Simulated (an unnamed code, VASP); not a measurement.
**Cd2SO in VASP and in the unnamed code**

Contents of POSCAR:

```
Cd2SO
1.0
    3.8389690159      0.0000000000      0.0000000000
    0.0000000000      3.8389690159      0.0000000000
    0.0000000000      0.0000000000      5.1800917590
O Cd S
1 2 1
Direct
    0.0000000000      0.0000000000      0.0000000000
    0.0000000000      0.5000000000      0.7968472731
    0.5000000000      0.0000000000      0.2031527269
    0.5000000000      0.5000000000      0.5000000000
```

The input INCAR.step1:

```
PREC = Accurate ; ENCUT = 520
ISMEAR = -1 ; SIGMA = 0.02
LREAL = F ; LASPH = T
NELM = 80 ; NBANDS = 26
GGA = PE ; ALGO = Normal
EDIFF = 1E-4 ; LWAVE = T
LCHARG = F
```

The input INCAR.step2:

```
PREC = Accurate ; ENCUT = 520
EDIFF = 1E-6 ; ISMEAR = -1
SIGMA = 0.02 ; LREAL = F
LASPH = T ; NELM = 80
ALGO = Normal ; ISIF = 2
LWAVE = F ; LCHARG = T
METAGGA = R2SCAN ; LMIXTAU = T
LELF = T ; LVHAR = T
NBANDS = 26 ; ISTART = 1
```

The input KPOINTS:

```
regular mesh
0
Gamma
  6 6 4
```

Input for the unnamed code:

```yaml
crystal:
  lattice:
    - [3.8389690159, 0.0, 0.0]
    - [0.0, 3.8389690159, 0.0]
    - [0.0, 0.0, 5.180091759]
  atoms:
    - { symbol: O, position: [0.0, 0.0, 0.0] }
    - { symbol: Cd, position: [0.0, 0.5, 0.7968472731] }
    - { symbol: S, position: [0.5, 0.5, 0.5] }
    - { symbol: Cd, position: [0.5, 0.0, 0.2031527269] }
kpoints:
  mp_grid: { grid: [6, 6, 4] }
hamiltonian:
  xc: r2scan
scf:
  occupations: { method: fermi_dirac, width: 0.02 }
  n_extra_bands: 5
output:
  forces: true
  stress: true
  eigenvalues: true
```

Alike in both runs: task single point; functional r2SCAN; k mesh 6 × 6 × 4; occupations fermi-dirac, width 0.02 eV; no spin polarisation.

|  | VASP | unnamed code |
| --- | --- | --- |
| version | VASP 6.6.1 | unnamed code |
| potentials or method | VASP PAW PBE potentials, release 64 (O, Cd, S) | plane waves, PAW |
| plane-wave cutoff (eV) | 520 | 500 |
| valence electrons in the cell | 36 | 52 |

|  | VASP | unnamed code | unnamed code less VASP |
| --- | --- | --- | --- |
| pressure (GPa) | 6.7 | 5.7 | -0.97 |
| rms of the force components (eV/Å) | 0.003 | 0.020 | +0.0172 |

VASP's potentials were made for PBE, not for r2SCAN. The functional is the same, so the differences come from potentials, cutoffs and numerics. VASP's potentials hold 36 valence electrons a cell and the unnamed code's 52, so a difference there can come from the potentials and not from the codes.

Cost of the runs:

- unnamed code: 8.3 s of wall time on 2 threads of an Arm Neoverse V1, started by `dft run input.yaml --threads 2 --pin off --max-ram 2764MiB --backend cpu --events-out ev --progress --plain --runs-dir out`.

Each run was timed once on a shared host, so it is rough. A time includes anything else that the run computed. The unnamed code was a development build.
